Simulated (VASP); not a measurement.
# CdH2O2 in VASP: notebook

Runs on CdH2O2. Level: r2SCAN. Tasks: single point.

Program: VASP 6.6.1. These are calculated values, not measurements. Logs are shortened: lines on timing, memory, paths and dates and some standing lists are left out, and cuts for length are marked.

**1. The cell of the first run**

The cell holds layers a few Å apart, 5 atoms: a = 3.516 Å, b = 3.516 Å, c = 5.643 Å, α = 90.00°, β = 90.00°, γ = 120.00°.

**2. Single point, r2SCAN**

Input file POSCAR:

```
CdH2O2
1.0
    3.5155260000      0.0000000000      0.0000000000
   -1.7577630000      3.0445350000      0.0000000000
    0.0000000000      0.0000000000      5.6429790000
Cd H O
1 2 2
Direct
    0.0000000000      0.0000000000      0.0000000000
    0.6666666667      0.3333333333      0.4533244502
    0.3333333333      0.6666666667      0.3694641868
    0.6666666667      0.3333333333      0.6248026529
    0.3333333333      0.6666666667      0.1979859841
```

Input file INCAR.step1:

```
PREC = Accurate ; ENCUT = 580
ISMEAR = 0 ; SIGMA = 0.1
LREAL = F ; LASPH = T
NELM = 120 ; NBANDS = 21
GGA = PE ; ALGO = Normal
EDIFF = 1E-5 ; LWAVE = T
LCHARG = F ; GGA_COMPAT = F
NELMDL = -8
```

Input file INCAR.step2:

```
PREC = Accurate ; ENCUT = 580
EDIFF = 1E-6 ; ISMEAR = 0
SIGMA = 0.1 ; LREAL = F
LASPH = T ; NELM = 120
ALGO = Normal ; ISIF = 2
LWAVE = F ; LCHARG = F
METAGGA = R2SCAN ; LMIXTAU = T
NBANDS = 21 ; ISTART = 1
GGA_COMPAT = F
```

Input file KPOINTS:

```
Automatic mesh
0
Gamma
  5 5 3
```

Potentials or basis: VASP PAW PBE potentials, release 64 (Cd, H, O).

Run with:

```bash
cat potpaw_PBE.64/Cd/POTCAR potpaw_PBE.64/H/POTCAR potpaw_PBE.64/O/POTCAR > POTCAR
cp INCAR.step1 INCAR
mpirun -np 1 vasp_std > vasp.out
cp INCAR.step2 INCAR
mpirun -np 1 vasp_std > vasp.out
```

OUTCAR:

```text
PREC = Accurate
   ENCUT = 580
   EDIFF = 1E-6
   ISMEAR = 0
   LREAL = F
   LASPH = T
   NELM = 120
   ISIF = 2
   METAGGA = R2SCAN
   ISTART = 1

 ion  position               nearest neighbor table
   1  0.000  0.000  0.000-   5 2.32   5 2.32   5 2.32
   2  0.667  0.333  0.453-   4 0.97
   3  0.333  0.667  0.369-   5 0.97
   4  0.667  0.333  0.625-   2 0.97
   5  0.333  0.667  0.198-   3 0.97   1 2.32   1 2.32   1 2.32

  LATTYP: Found a hexagonal cell.
 ALAT       =     3.5155260000
 C/A-ratio  =     1.6051592280

  Lattice vectors:

 A1 = (   3.5155260000,   0.0000000000,   0.0000000000)
 A2 = (  -1.7577630000,   3.0445350000,   0.0000000000)
 A3 = (   0.0000000000,   0.0000000000,   5.6429790000)

Analysis of symmetry for initial positions (statically):
=====================================================================
 Subroutine PRICEL returns:
 Original cell was already a primitive cell.

 Routine SETGRP: Setting up the symmetry group for a
 hexagonal supercell.

 Subroutine GETGRP returns: Found  6 space group operations
 (whereof  6 operations were pure point group operations)
 out of a pool of 24 trial point group operations.

The static configuration has the point symmetry C_3v.

Analysis of symmetry for dynamics (positions and initial velocities):
=====================================================================
 Subroutine PRICEL returns:
 Original cell was already a primitive cell.

 Routine SETGRP: Setting up the symmetry group for a
 hexagonal supercell.

 Subroutine GETGRP returns: Found  6 space group operations
 (whereof  6 operations were pure point group operations)
 out of a pool of 24 trial point group operations.

The dynamic configuration has the point symmetry C_3v.

 Subroutine INISYM returns: Found  6 space group operations
 (whereof  6 operations are pure point group operations),
 and found     1 'primitive' translations

----------------------------------------------------------------------------------------

                                     Primitive cell

  volume of cell :      60.3976

  direct lattice vectors                    reciprocal lattice vectors
     3.515526000  0.000000000  0.000000000     0.284452455  0.164228692  0.000000000
    -1.757763000  3.044535000  0.000000000     0.000000000  0.328457383  0.000000000
     0.000000000  0.000000000  5.642979000     0.000000000  0.000000000  0.177211363

  length of vectors
     3.515526000  3.515526153  5.642979000     0.328457398  0.328457383  0.177211363

  position of ions in fractional coordinates (direct lattice)
     0.000000000  0.000000000  0.000000000
     0.666666667  0.333333333  0.453324450
     0.333333333  0.666666667  0.369464187
     0.666666667  0.333333333  0.624802653
     0.333333333  0.666666667  0.197985984

  ion indices of the primitive-cell ions
   primitive index   ion index
                 1           1
                 2           2
                 3           3
                 4           4
                 5           5

----------------------------------------------------------------------------------------

 KPOINTS: Automatic mesh

Automatic generation of k-mesh.
 Grid dimensions read from file:
 generate k-points for:    5    5    3

 Generating k-lattice:

  Cartesian coordinates                     Fractional coordinates (reciprocal lattice)
     0.056890491  0.032845738  0.000000000     0.200000000 -0.000000000  0.000000000
     0.000000000  0.065691477  0.000000000     0.000000000  0.200000000  0.000000000
     0.000000000  0.000000000  0.059070454     0.000000000  0.000000000  0.333333333

  Length of vectors
     0.065691480  0.065691477  0.059070454

  Shift w.r.t. Gamma in fractional coordinates (k-lattice)
     0.000000000  0.000000000  0.000000000

 Subroutine IBZKPT returns following result:
 ===========================================

 Found     12 irreducible k-points:

 Following reciprocal coordinates:
            Coordinates               Weight
  0.000000  0.000000  0.000000      1.000000
  0.200000 -0.000000  0.000000      6.000000
  0.400000 -0.000000  0.000000      6.000000
  0.200000  0.200000  0.000000      6.000000
  0.400000  0.200000  0.000000      6.000000
  0.000000  0.000000  0.333333      2.000000
  0.200000 -0.000000  0.333333      6.000000
  0.000000  0.200000  0.333333      6.000000
  0.400000 -0.000000  0.333333      6.000000
  0.000000  0.400000  0.333333      6.000000
  0.200000  0.200000  0.333333     12.000000
  0.400000  0.200000  0.333333     12.000000
   k-points           NKPTS =     12   k-points in BZ     NKDIM =     12   number of bands    NBANDS=     21
   number of dos      NEDOS =    301   number of ions     NIONS =      5
   total plane-waves  NPLWV =  37632
   dimension x,y,z NGX =    28 NGY =   28 NGZ =   48
   dimension x,y,z NGXF=    56 NGYF=   56 NGZF=   96
   ions per type =               1   2   2
   NGX,Y,Z   is equivalent  to a cutoff of  13.24, 13.24, 14.14 a.u.
   NGXF,Y,Z  is equivalent  to a cutoff of  26.48, 26.48, 28.28 a.u.
 SYSTEM =  unknown system
   PREC   = accura    normal or accurate (medium, high low for compatibility)
   ISTART =      1    job   : 0-new  1-cont  2-samecut
   ICHARG =      0    charge: 1-file 2-atom 10-const
   ISPIN  =      1    spin polarized calculation?
   LNONCOLLINEAR =      F non collinear calculations
   LSORBIT =      F    spin-orbit coupling
   LASPH  =      T    aspherical Exc in radial PAW
   ENCUT  =  580.0 eV  42.63 Ry    6.53 a.u.   6.90  6.90 11.08*2*pi/ulx,y,z
   NELM   =    120;   NELMIN=  2; NELMDL=  0     # of ELM steps
   EDIFF  = 0.1E-05   stopping-criterion for ELM
   LREAL  =      F    real-space projection
   EDIFFG = 0.1E-04   stopping-criterion for IOM
   NSW    =      0    number of steps for IOM
   IBRION =     -1    ionic relax: 0-MD 1-quasi-New 2-CG
   NFREE  =      0    steps in history (QN), initial steepest desc. (CG)
   ISIF   =      2    stress and relaxation
   ISYM   =      2    0-nonsym 1-usesym 2-fastsym
   POTIM  = 0.5000    time-step for ionic-motion
   TEBEG  =    0.0;   TEEND  =   0.0 temperature during run
   PSTRESS=    0.0 pullay stress
   NELECT =      26.0000    total number of electrons
   NUPDOWN=      -1.0000    fix difference up-down
   EMIN   =  10.00;   EMAX   =-10.00  energy-range for DOS
   EFERMI =   0.00;   METHOD = LEGACY
   ISMEAR =     0;   SIGMA  =   0.10  broadening in eV -4-tet -1-fermi 0-gaus
   EFERMI_NEDOS =   21; number of points for ismear=-14 and -15
   IALGO  =     38    algorithm
   IMIX   =      4    mixing-type and parameters
     AMIX     =   0.40;   BMIX     =  1.00
     AMIX_MAG =   1.60;   BMIX_MAG =  1.00
  volume/ion in A,a.u.               =      12.08        81.52
  Fermi-wavevector in a.u.,A,eV,Ry     =   1.236116  2.335921 20.789482  1.527984
  Thomas-Fermi vector in A             =   2.370738
   LORBIT       =      0    0 simple, 1 ext, 2 COOP (PROOUT), +10 PAW based schemes
   METAGGA = R2SCAN    functional components
   LHFCALC =     F    Hartree Fock is set to
   AEXX    =    0.0000 exact exchange contribution
   IVDW    =     0    specifies the selected vdW correction
   LEPSILON=     F    determine dielectric tensor
   LRPA    =     F    only Hartree local field effects (RPA)
 non-spin polarized calculation
 Gauss-broadening in eV      SIGMA  =   0.10
  energy-cutoff  :      580.00
  volume of cell :       60.40
 maximum number of plane-waves:      1925
 NGX is ok and might be reduce to    28

 number of electron      25.9999995 magnetization

 Free energy of the ion-electron system (eV)
  ---------------------------------------------------
  ext. energy  EPLUGINS =         0.00000000
  ---------------------------------------------------
  free energy    TOTEN  =       -42.65024084 eV

  energy without entropy =      -42.64682413  energy(sigma->0) =      -42.64853248

 E-fermi :  -0.4143     XC(G=0):  -9.5581

 val. band max:       -0.4879237413   @ k =   0.0000   0.0000   0.3333
 cond. band min:      -0.1540173507   @ k =   0.0000   0.0000   0.3333
 fundamental gap:      0.3339063906
 Fermi energy:        -0.4143307839

 k-point     1 :       0.0000    0.0000    0.0000
  band No.  band energies     occupation
      1     -21.4485      2.00000
      2     -18.6136      2.00000
      3      -9.5934      2.00000
      4      -9.2143      2.00000
      5      -9.2143      2.00000
      6      -8.6980      2.00000
[... 13 lines left out ...]
     20      13.1660      0.00000
     21      15.9825      0.00000

 k-point     2 :       0.2000   -0.0000    0.0000
  band No.  band energies     occupation
      1     -21.3914      2.00000
      2     -18.5824      2.00000
      3      -9.5407      2.00000
      4      -9.0884      2.00000
      5      -9.0743      2.00000
      6      -8.7532      2.00000
[... 13 lines left out ...]
     20      12.7082      0.00000
     21      14.8278      0.00000

 k-point     3 :       0.4000   -0.0000    0.0000
  band No.  band energies     occupation
      1     -21.2985      2.00000
      2     -18.5295      2.00000
      3      -9.5757      2.00000
      4      -8.9583      2.00000
      5      -8.9513      2.00000
      6      -8.6575      2.00000
[... 13 lines left out ...]
     20      10.9632      0.00000
     21      14.4887      0.00000
[... 169 lines left out ...]
 k-point    11 :       0.2000    0.2000    0.3333
  band No.  band energies     occupation
      1     -21.3152      2.00000
      2     -18.5409      2.00000
      3      -9.5226      2.00000
      4      -9.0318      2.00000
      5      -8.9336      2.00000
      6      -8.7641      2.00000
[... 13 lines left out ...]
     20      11.8828      0.00000
     21      14.6423      0.00000

 k-point    12 :       0.4000    0.2000    0.3333
  band No.  band energies     occupation
      1     -21.2702      2.00000
      2     -18.5107      2.00000
      3      -9.4907      2.00000
      4      -9.0670      2.00000
      5      -8.8571      2.00000
      6      -8.7278      2.00000
[... 13 lines left out ...]
     20      12.0763      0.00000
     21      14.2092      0.00000

------------------------ aborting loop because EDIFF is reached ----------------------------------------

  FORCE on cell =-STRESS in cart. coord.  units (eV):
  Direction    XX          YY          ZZ          XY          YZ          ZX
  --------------------------------------------------------------------------------------
  -------------------------------------------------------------------------------------
  Total       -1.1840985     -1.1840986     -7.9015134      0.0000000     -0.0000000      0.0000000
  in kB      -31.4107783    -31.4107819   -209.6047622      0.0000000     -0.0000000      0.0000000
  external PRESSURE =     -90.8087741 kB  Pullay stress =       0.0000000 kB

 VOLUME and BASIS-vectors are now :
 -----------------------------------------------------------------------------
  energy-cutoff  :      580.00
  volume of cell :       60.40
      direct lattice vectors                 reciprocal lattice vectors
     3.515526000  0.000000000  0.000000000     0.284452455  0.164228692  0.000000000
    -1.757763000  3.044535000  0.000000000     0.000000000  0.328457383  0.000000000
     0.000000000  0.000000000  5.642979000     0.000000000  0.000000000  0.177211363

 POSITION                                       TOTAL-FORCE (eV/Angst)
 -----------------------------------------------------------------------------------
      0.00000      0.00000      0.00000         0.000000      0.000000     -1.312912
      1.75776      1.01484      2.55810         0.000000      0.000000      0.235795
     -0.00000      2.02969      2.08488         0.000000      0.000000      0.815804
      1.75776      1.01484      3.52575         0.000000      0.000000      2.248905
     -0.00000      2.02969      1.11723        -0.000000     -0.000000     -1.987592
 -----------------------------------------------------------------------------------
    total drift:                                0.000000     -0.000002     -0.000092

  FREE ENERGIE OF THE ION-ELECTRON SYSTEM (eV)
  ---------------------------------------------------
  free  energy   TOTEN  =       -42.6502408353 eV

  energy  without entropy=      -42.6468241271  energy(sigma->0) =      -42.64853248
```

It took 1.9 min on 1 thread of Intel Xeon 8481C, shared host; peak memory 0.2 GiB.

What came out:

| Quantity | Value |
| --- | --- |
| Free energy | -42.6502 eV |
| Largest force | 2.249 eV/Å |
| Band gap on the k mesh | zero (bands 13 and 14 overlap by 0.02 eV) |

Forces on the atoms (eV/Å):
```
Cd   0.000  0.000 -1.313
H    0.000  0.000  0.236
H    0.000  0.000  0.816
O    0.000  0.000  2.249
O    0.000  0.000 -1.988
```

Levels at points of the mesh, in eV from the Fermi level:
```tsv
k point	band 9	band 10	band 11	band 12	band 13	band 14	band 15	band 16	band 17	band 18
(0.00, 0.00, 0.00)	-4.82	-2.76	-2.76	-0.56	-0.09	-0.09	5.73	7.43	12.11	12.11
```

Caveat: the k points lie up to 0.41 Å⁻¹ apart; the PAW data sets were made with another functional, which shifts forces and pressure a little.

**3. Single point, r2SCAN**

This run uses another cell than the first one, of 16.36 Å³/atom.

Input file POSCAR:

```
CdH2O2
1.0
    3.5155260000      0.0000000000      0.0000000000
   -1.7577630000      3.0445350000      0.0000000000
    0.0000000000      0.0000000000      7.6429790000
Cd H O
1 2 2
Direct
    0.0000000000      0.0000000000      0.0000000000
    0.6666666667      0.3333333333      0.3346993826
    0.3333333333      0.6666666667      0.2727835111
    0.6666666667      0.3333333333      0.4613055000
    0.3333333333      0.6666666667      0.1461773938
```

Input file INCAR.step1:

```
SYSTEM = CdH2O2
PREC     = Accurate       ! precision mode
ENCUT    = 580            ! plane-wave cutoff, eV
ISMEAR   = 0              ! smearing method
SIGMA    = 0.1            ! smearing width, eV
LREAL    = .FALSE.        ! projectors in reciprocal space
LASPH    = .TRUE.         ! aspherical terms in the spheres
NELM     = 120            ! most SCF steps
NBANDS   = 21             ! bands
GGA      = PE             ! functional
ALGO     = Normal         ! electronic algorithm
EDIFF    = 1E-5           ! SCF threshold, eV
LWAVE    = .TRUE.         ! write WAVECAR
LCHARG   = .FALSE.        ! write CHGCAR
GGA_COMPAT= .FALSE.      
NELMDL   = -8
```

Input file INCAR.step2:

```
SYSTEM = CdH2O2
PREC     = Accurate       ! precision mode
ENCUT    = 580            ! plane-wave cutoff, eV
EDIFF    = 1E-6           ! SCF threshold, eV
ISMEAR   = 0              ! smearing method
SIGMA    = 0.1            ! smearing width, eV
LREAL    = .FALSE.        ! projectors in reciprocal space
LASPH    = .TRUE.         ! aspherical terms in the spheres
NELM     = 120            ! most SCF steps
ALGO     = Normal         ! electronic algorithm
ISIF     = 2              ! what is computed and relaxed
LWAVE    = .FALSE.        ! write WAVECAR
LCHARG   = .FALSE.        ! write CHGCAR
METAGGA  = R2SCAN         ! meta-GGA
LMIXTAU  = .TRUE.       
NBANDS   = 21             ! bands
ISTART   = 1            
GGA_COMPAT= .FALSE.
```

Input file KPOINTS:

```
Automatic mesh
0
G
  5 5 3
  0 0 0
```

Potentials or basis: VASP PAW PBE potentials, release 64 (Cd, H, O).

Run with:

```bash
cat potpaw_PBE.64/Cd/POTCAR potpaw_PBE.64/H/POTCAR potpaw_PBE.64/O/POTCAR > POTCAR
cp INCAR.step1 INCAR
mpirun -np 1 vasp_std > vasp.out
cp INCAR.step2 INCAR
mpirun -np 1 vasp_std > vasp.out
```

Run time: 3.6 min. Hardware: 1 thread of Intel Xeon 8481C, shared host; peak memory 0.22 GiB.

Results (log left out):

| Item | Value |
| --- | --- |
| Free energy | -40.4929 eV |
| Largest force | 1.963 eV/Å |
| Band gap on the k mesh | zero (bands 13 and 14 overlap by 0.07 eV) |

Forces in eV/Å, atoms in the order of the input:
```
Cd   0.000  0.000  0.957
H    0.000  0.000 -0.123
H    0.000  0.000  1.124
O    0.000  0.000  0.005
O    0.000  0.000 -1.963
```

Levels at points of the mesh, in eV from the Fermi level:
```
           k point  band 11  band 12  band 13  band 14  band 15  band 16
(0.00, 0.00, 0.00)    -2.81    -2.03     0.10     0.10     3.70     6.64
```

Caveat: the k points lie up to 0.41 Å⁻¹ apart; the PAW data sets were made with another functional, which shifts forces and pressure a little.

The gap in the log of VASP goes by the Fermi energy; the results here count the filled bands.